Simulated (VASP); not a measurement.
A run of VASP 6.6.1 is set up as follows.

The input INCAR:

```
SYSTEM = H11C20O
ALGO     = Normal         ! electronic algorithm
EDIFF    = 1E-6           ! SCF threshold, eV
ENCUT    = 520            ! plane-wave cutoff, eV
GGA      = PS             ! functional
ISIF     = 2              ! what is computed and relaxed
ISMEAR   = 0              ! smearing method
ISPIN    = 2              ! spin polarisation
LASPH    = .True.         ! aspherical terms in the spheres
LCHARG   = .False.        ! write CHGCAR
LORBIT   = 11             ! projections on sites
LREAL    = Auto         
LWAVE    = .False.        ! write WAVECAR
MAGMOM   = 0 0 0 0 0 0 0 0 0 0 0 0 0 0 0 0 0 0 0 0 0 0 0 0 0 0 0 0 0.31 0 0 0 ! initial moments
NBANDS   = 74             ! bands
NELM     = 150            ! most SCF steps
PREC     = Accurate       ! precision mode
SIGMA    = 0.05           ! smearing width, eV
```

KPOINTS

```
k-points
0
Gamma
  3 3 1
  0 0 0
```

Contents of POSCAR:

```
H11C20O
1.0
    5.0487420000      0.0000000000      0.0000000000
    0.0000000000      5.0487420000      0.0000000000
    0.0000000000      0.0000000000     17.8355610000
H C O
11 20 1
Direct
    0.4277867635      0.0000000000      0.0560678187
    0.0722132365      0.0000000000      0.0560678187
    0.9277867635      0.0000000000      0.0560678187
    0.5722132365      0.0000000000      0.0560678187
    0.4277867635      0.5000000000      0.0560678187
    0.0722132365      0.5000000000      0.0560678187
    0.9277867635      0.5000000000      0.0560678187
    0.5722132365      0.5000000000      0.0560678187
    0.2515575167      0.4938806538      0.3444757919
    0.7487740510      0.4934894673      0.3447806324
    0.0665781694      0.9819976937      0.3772262616
    0.2499999010      0.0000000000      0.0916540276
    0.7499999010      0.0000000000      0.0916540276
    0.2499999010      0.5000000000      0.0916540276
    0.7499999010      0.5000000000      0.0916540276
    0.2499999010      0.2499999010      0.1416945057
    0.7499999010      0.2499999010      0.1416945057
    0.2499999010      0.7499999010      0.1416945057
    0.7499999010      0.7499999010      0.1416945057
    0.0002364946      0.2519550415      0.1875842874
    0.4995206727      0.2512287219      0.1878193234
    0.0000305026      0.7500615005      0.1952596277
    0.5000752663      0.7496703139      0.1955081761
    0.0001772719      0.0152394398      0.2419063802
    0.5007286964      0.0142788045      0.2428973779
    0.0008019820      0.4846652889      0.2421636751
    0.4994232227      0.4840720718      0.2421743280
    0.2497277540      0.0893321544      0.2882769429
    0.7510540249      0.0958375374      0.2831353048
    0.2501631099      0.4125623769      0.2872441747
    0.7502189654      0.4113591069      0.2874756785
    0.2513283507      0.9780303688      0.3604452924
```

Potentials or basis: VASP PAW PBE potentials, release 64 (H, C, O).

The run is started by

```bash
$ cat potpaw_PBE.64/H/POTCAR potpaw_PBE.64/C/POTCAR potpaw_PBE.64/O/POTCAR > POTCAR
$ mpirun -np 1 vasp_std > vasp.out
```

(1) Predict the site moments.

(2) Estimate the band gap on the k mesh.

## Answers

(1) H +0.00, -0.00, +0.01 (each value once); C +0.00, +0.01, -0.00, +0.03, +0.40 (each value once); O +0.01 μB.

(2) 0.45 eV.

Caveat: there is no dipole correction, which matters where the two faces differ.

Timing: the PBEsol single point behind this (32 atoms in its input) needed 29 min of wall time on one MPI rank of Intel Xeon 8481C. The host was shared with other jobs, which can slow a run.
